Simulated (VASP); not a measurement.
# Ti (Im-3m) in VASP: single point with PBE

Aim: the single point of Ti with PBE.

All numbers are computed with VASP 6.6.1; they aren't measurements. Logs are shortened: lines on timing, memory, paths and dates and some standing lists are left out, and cuts for length are marked.

## (1) The cell of the first run

It takes space group Im-3m (No. 229, cubic). Conventional cell: a = 3.256 Å, b = 3.256 Å, c = 3.256 Å, α = 90.00°, β = 90.00°, γ = 90.00°. Within 3.7 Å of Ti (site symmetry m-3m) lie 14 Ti at 2.82 to 3.26 Å.

## (2) Single point, PBE

Input file INCAR:

```
PREC = Accurate
ENCUT = 520
EDIFF = 1E-7
ISMEAR = 0
SIGMA = 0.1
LREAL = F
LASPH = T
NELM = 60
ALGO = Normal
ISIF = 2
LWAVE = F
LCHARG = F
GGA = PE
NBANDS = 12
```

Input file KPOINTS:

```
Automatic mesh
0
Gamma
  18 18 18
```

Input file POSCAR:

```
Ti
1.0
   -1.6277954269      1.6277954269      1.6277954269
    1.6277954269     -1.6277954269      1.6277954269
    1.6277954269      1.6277954269     -1.6277954269
Ti
1
Direct
    0.0000000000      0.0000000000      0.0000000000
```

Potentials or basis: VASP PAW PBE potentials, release 64 (Ti_sv).

Launch:

```bash
> cat potpaw_PBE.64/Ti_sv/POTCAR > POTCAR
> mpirun -np 1 vasp_std > vasp.out
```

OUTCAR:

```text
PREC = Accurate
   ENCUT = 520
   EDIFF = 1E-7
   ISMEAR = 0
   LREAL = F
   LASPH = T
   NELM = 60
   ISIF = 2
   GGA = PE

 ion  position               nearest neighbor table
   1  0.000  0.000  0.000-

  LATTYP: Found a body centered cubic cell.
 ALAT       =     3.2555908538

  Lattice vectors:

 A1 = (  -1.6277954269,   1.6277954269,   1.6277954269)
 A2 = (   1.6277954269,  -1.6277954269,   1.6277954269)
 A3 = (   1.6277954269,   1.6277954269,  -1.6277954269)

Analysis of symmetry for initial positions (statically):
=====================================================================
 Subroutine PRICEL returns:
 Original cell was already a primitive cell.

 Routine SETGRP: Setting up the symmetry group for a
 body centered cubic supercell.

 Subroutine GETGRP returns: Found 48 space group operations
 (whereof 48 operations were pure point group operations)
 out of a pool of 48 trial point group operations.

The static configuration has the point symmetry O_h .

Analysis of symmetry for dynamics (positions and initial velocities):
=====================================================================
 Subroutine PRICEL returns:
 Original cell was already a primitive cell.

 Routine SETGRP: Setting up the symmetry group for a
 body centered cubic supercell.

 Subroutine GETGRP returns: Found 48 space group operations
 (whereof 48 operations were pure point group operations)
 out of a pool of 48 trial point group operations.

The dynamic configuration has the point symmetry O_h .

 Subroutine INISYM returns: Found 48 space group operations
 (whereof 48 operations are pure point group operations),
 and found     1 'primitive' translations

----------------------------------------------------------------------------------------

                                     Primitive cell

  volume of cell :      17.2528

  direct lattice vectors                    reciprocal lattice vectors
    -1.627795427  1.627795427  1.627795427     0.000000000  0.307163905  0.307163905
     1.627795427 -1.627795427  1.627795427     0.307163905  0.000000000  0.307163905
     1.627795427  1.627795427 -1.627795427     0.307163905  0.307163905  0.000000000

  length of vectors
     2.819424384  2.819424384  2.819424384     0.434395360  0.434395360  0.434395360

  position of ions in fractional coordinates (direct lattice)
     0.000000000  0.000000000  0.000000000

  ion indices of the primitive-cell ions
   primitive index   ion index
                 1           1

----------------------------------------------------------------------------------------

 KPOINTS: Automatic mesh

Automatic generation of k-mesh.
 Grid dimensions read from file:
 generate k-points for:   18   18   18

 Generating k-lattice:

  Cartesian coordinates                     Fractional coordinates (reciprocal lattice)
     0.000000000  0.017064661  0.017064661     0.055555556  0.000000000  0.000000000
     0.017064661  0.000000000  0.017064661     0.000000000  0.055555556  0.000000000
     0.017064661  0.017064661  0.000000000     0.000000000  0.000000000  0.055555556

  Length of vectors
     0.024133076  0.024133076  0.024133076

  Shift w.r.t. Gamma in fractional coordinates (k-lattice)
     0.000000000  0.000000000  0.000000000

 Subroutine IBZKPT returns following result:
 ===========================================

 Found    195 irreducible k-points:

 Following reciprocal coordinates:
            Coordinates               Weight
  0.000000  0.000000  0.000000      1.000000
  0.055556  0.000000  0.000000     12.000000
  0.111111  0.000000  0.000000     12.000000
  0.166667  0.000000  0.000000     12.000000
  0.222222  0.000000  0.000000     12.000000
  0.277778  0.000000  0.000000     12.000000
[... 16 lines left out ...]
  0.333333  0.111111  0.000000     48.000000
  0.388889  0.111111  0.000000     48.000000
 [... further k-points ...]
   k-points           NKPTS =    195   k-points in BZ     NKDIM =    195   number of bands    NBANDS=     12
   number of dos      NEDOS =    301   number of ions     NIONS =      1
   total plane-waves  NPLWV =  13824
   dimension x,y,z NGX =    24 NGY =   24 NGZ =   24
   dimension x,y,z NGXF=    48 NGYF=   48 NGZF=   48
   ions per type =               1
   NGX,Y,Z   is equivalent  to a cutoff of  14.15, 14.15, 14.15 a.u.
   NGXF,Y,Z  is equivalent  to a cutoff of  28.30, 28.30, 28.30 a.u.
 SYSTEM =  unknown system
   PREC   = accura    normal or accurate (medium, high low for compatibility)
   ISTART =      0    job   : 0-new  1-cont  2-samecut
   ICHARG =      2    charge: 1-file 2-atom 10-const
   ISPIN  =      1    spin polarized calculation?
   LNONCOLLINEAR =      F non collinear calculations
   LSORBIT =      F    spin-orbit coupling
   LASPH  =      T    aspherical Exc in radial PAW
   ENCUT  =  520.0 eV  38.22 Ry    6.18 a.u.   5.24  5.24  5.24*2*pi/ulx,y,z
   NELM   =     60;   NELMIN=  2; NELMDL= -5     # of ELM steps
   EDIFF  = 0.1E-06   stopping-criterion for ELM
   LREAL  =      F    real-space projection
   EDIFFG = 0.1E-05   stopping-criterion for IOM
   NSW    =      0    number of steps for IOM
   IBRION =     -1    ionic relax: 0-MD 1-quasi-New 2-CG
   NFREE  =      0    steps in history (QN), initial steepest desc. (CG)
   ISIF   =      2    stress and relaxation
   ISYM   =      2    0-nonsym 1-usesym 2-fastsym
   POTIM  = 0.5000    time-step for ionic-motion
   TEBEG  =    0.0;   TEEND  =   0.0 temperature during run
   PSTRESS=    0.0 pullay stress
   NELECT =      12.0000    total number of electrons
   NUPDOWN=      -1.0000    fix difference up-down
   EMIN   =  10.00;   EMAX   =-10.00  energy-range for DOS
   EFERMI =   0.00;   METHOD = LEGACY
   ISMEAR =     0;   SIGMA  =   0.10  broadening in eV -4-tet -1-fermi 0-gaus
   EFERMI_NEDOS =   21; number of points for ismear=-14 and -15
   IALGO  =     38    algorithm
   IMIX   =      4    mixing-type and parameters
     AMIX     =   0.40;   BMIX     =  1.00
     AMIX_MAG =   1.60;   BMIX_MAG =  1.00
  volume/ion in A,a.u.               =      17.25       116.43
  Fermi-wavevector in a.u.,A,eV,Ry     =   1.450492  2.741033 28.625677  2.103928
  Thomas-Fermi vector in A             =   2.568098
   LORBIT       =      0    0 simple, 1 ext, 2 COOP (PROOUT), +10 PAW based schemes
   GGA     = PE    functional components
   LHFCALC =     F    Hartree Fock is set to
   AEXX    =    0.0000 exact exchange contribution
   IVDW    =     0    specifies the selected vdW correction
   LEPSILON=     F    determine dielectric tensor
   LRPA    =     F    only Hartree local field effects (RPA)
 non-spin polarized calculation
 Gauss-broadening in eV      SIGMA  =   0.10
  energy-cutoff  :      520.00
  volume of cell :       17.25
 maximum number of plane-waves:       478
 NGX is ok and might be reduce to    24
   NGX = 11   NGY = 11   NGZ = 11

 number of electron      11.9999997 magnetization

 Free energy of the ion-electron system (eV)
  ---------------------------------------------------
  ext. energy  EPLUGINS =         0.00000000
  ---------------------------------------------------
  free energy    TOTEN  =        -7.73058304 eV

  energy without entropy =       -7.71941653  energy(sigma->0) =       -7.72499978

 E-fermi :   8.1563     XC(G=0): -11.5254

 val. band max:        8.1508788319   @ k =  -0.3889  -0.4444   0.1111
 cond. band min:       8.1649507997   @ k =   0.2778   0.0556   0.0000
 fundamental gap:      0.0140719678
 Fermi energy:         8.1562860242

 k-point     1 :       0.0000    0.0000    0.0000
  band No.  band energies     occupation
      1     -48.3648      2.00000
      2     -24.2135      2.00000
      3     -24.2135      2.00000
      4     -24.2135      2.00000
      5       2.1875      2.00000
      6       9.1487      0.00000
      7       9.1487      0.00000
      8       9.1487      0.00000
      9      10.9198      0.00000
     10      10.9198      0.00000
     11      25.6149      0.00000
     12      25.6149      0.00000

 k-point     2 :       0.0556    0.0000    0.0000
  band No.  band energies     occupation
      1     -48.3608      2.00000
      2     -24.2351      2.00000
      3     -24.2201      2.00000
      4     -24.2136      2.00000
      5       2.2942      2.00000
      6       9.0997      0.00000
      7       9.1357      0.00000
      8       9.2262      0.00000
      9      10.8616      0.00000
     10      10.9226      0.00000
     11      25.4534      0.00000
     12      25.6069      0.00000

 k-point     3 :       0.1111    0.0000    0.0000
  band No.  band energies     occupation
      1     -48.3492      2.00000
      2     -24.2969      2.00000
      3     -24.2392      2.00000
      4     -24.2140      2.00000
      5       2.6066      2.00000
      6       8.9616      0.00000
      7       9.0786      0.00000
      8       9.4542      0.00000
      9      10.7283      0.00000
     10      10.9331      0.00000
     11      24.9378      0.00000
     12      25.4952      0.00000
[... 286 lines left out ...]
 k-point    23 :       0.3333    0.1111    0.0000
  band No.  band energies     occupation
      1     -48.2411      2.00000
      2     -24.8073      2.00000
      3     -24.4246      2.00000
      4     -24.2462      2.00000
      5       5.7313      2.00000
      6       7.8881      1.99985
      7       8.4107      0.00032
      8      10.7708      0.00000
      9      11.3051      0.00000
     10      12.3395      0.00000
     11      18.4039      0.00000
     12      21.6601      0.00000

 k-point    24 :       0.3889    0.1111    0.0000
  band No.  band energies     occupation
      1     -48.2300      2.00000
      2     -24.8556      2.00000
      3     -24.4475      2.00000
      4     -24.2470      2.00000
      5       5.9096      2.00000
      6       7.8013      2.00000
      7       8.6885      0.00000
      8      10.8402      0.00000
      9      11.3884      0.00000
     10      12.7837      0.00000
     11      17.3495      0.00000
     12      21.3039      0.00000

 [... further k-points ...]
[... 5 lines left out ...]
  --------------------------------------------------------------------------------------
  -------------------------------------------------------------------------------------
  Total       -0.0276239     -0.0276239     -0.0276239     -0.0000000      0.0000000      0.0000000
  in kB       -2.5652862     -2.5652862     -2.5652862     -0.0000000      0.0000000      0.0000000
  external PRESSURE =      -2.5652862 kB  Pullay stress =       0.0000000 kB

 VOLUME and BASIS-vectors are now :
 -----------------------------------------------------------------------------
  energy-cutoff  :      520.00
  volume of cell :       17.25
      direct lattice vectors                 reciprocal lattice vectors
    -1.627795427  1.627795427  1.627795427     0.000000000  0.307163905  0.307163905
     1.627795427 -1.627795427  1.627795427     0.307163905  0.000000000  0.307163905
     1.627795427  1.627795427 -1.627795427     0.307163905  0.307163905  0.000000000

 POSITION                                       TOTAL-FORCE (eV/Angst)
 -----------------------------------------------------------------------------------
      0.00000      0.00000      0.00000         0.000000      0.000000      0.000000
 -----------------------------------------------------------------------------------
    total drift:                               -0.000000      0.000000      0.000000

  FREE ENERGIE OF THE ION-ELECTRON SYSTEM (eV)
  ---------------------------------------------------
  free  energy   TOTEN  =        -7.7305830351 eV

  energy  without entropy=       -7.7194165278  energy(sigma->0) =       -7.72499978
```

It took 27 s on 1 thread of Intel Xeon 6975P-C, shared host; peak memory 0.17 GiB.

Results:

| Item | Value |
| --- | --- |
| Free energy | -7.7306 eV |
| Pressure | -0.3 GPa |
| Band gap on the k mesh | zero (band 6 reaches 9.15 eV, above the bottom of band 7 at 7.56 eV) |

Levels at points of the mesh, in eV from the Fermi level:
```
           k point  band 3  band 4  band 5  band 6  band 7  band 8  band 9  band 10
(0.00, 0.00, 0.00)  -32.37  -32.37   -5.97    0.99    0.99    0.99    2.76     2.76
(0.50, 0.00, 0.00)  -32.59  -32.37   -2.47   -0.40    1.16    2.75    3.11     4.30
(0.50, 0.50, 0.50)  -32.84  -32.84   -2.13   -2.13    3.95    3.95    3.95     8.43
```
